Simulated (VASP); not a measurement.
Set up this calculation in VASP 6.6.1, as the native input.

| Quantity | Value |
| --- | --- |
| Task | single point |
| Functional | PBE |
| Potentials or basis | VASP PAW PBE potentials, release 64 (Ti_sv, Ta_pv) |
| Cutoff | 500 eV |
| k mesh | 12 × 12 × 2 |
| Occupations | gaussian, width 0.1 eV |
| Spin | no spin polarisation |
| Dipole correction | no |
| Further INCAR settings | ALGO = Normal; EDIFF = 1e-06; NBANDS = 54 |

The structure of Ta7Ti lies in POSCAR:

```
Ta7Ti
1.0
    1.6595172024     -2.3356642817      0.0000000000
    1.6595172024      2.3356642817      0.0000000000
    0.0000000000      0.0000000000     18.7116389619
Ti Ta
1 7
Direct
    0.0000000000      0.0000000000      0.0000000000
    0.5000000000      0.5000000000      0.8762404938
    0.0000000000      0.0000000000      0.7513200290
    0.5000000000      0.5000000000      0.3745268758
    0.0000000000      0.0000000000      0.5000000000
    0.5000000000      0.5000000000      0.6254731242
    0.5000000000      0.5000000000      0.1237595062
    0.0000000000      0.0000000000      0.2486799710
```

These files were run (other wordings do the same):

INCAR

```
PREC     = Accurate       # precision mode
ENCUT    = 500            # plane-wave cutoff, eV
EDIFF    = 1E-6           # SCF threshold, eV
ISMEAR   = 0              # smearing method
SIGMA    = 0.1            # smearing width, eV
LREAL    = False          # projectors in reciprocal space
LASPH    = True           # aspherical terms in the spheres
NELM     = 120            # most SCF steps
ALGO     = Normal         # electronic algorithm
ISIF     = 2              # what is computed and relaxed
LWAVE    = False          # write WAVECAR
LCHARG   = True           # write CHGCAR
GGA      = PE             # functional
LELF     = True           # ELF
LVHAR    = True         
NBANDS   = 54             # bands
GGA_COMPAT= False
```

KPOINTS

```
Automatic mesh
0
Gamma
  12 12 2
```

Potentials or basis: VASP PAW PBE potentials, release 64 (Ti_sv, Ta_pv).

Run with:

```sh
$ cat potpaw_PBE.64/Ti_sv/POTCAR potpaw_PBE.64/Ta_pv/POTCAR > POTCAR
$ mpirun -np 1 vasp_std > vasp.out
```

It gave:

The pressure is 0.1 GPa, the largest force is 0.009 eV/Å and the band gap on the k mesh is zero (an odd number of electrons rules out a gap without spin polarisation).

Caveat: spin-orbit coupling is left out, which moves the levels of the heavy elements.

It took 36 min on 1 thread of Intel Xeon 8259CL, with other jobs on the host, peak memory 0.61 GiB.
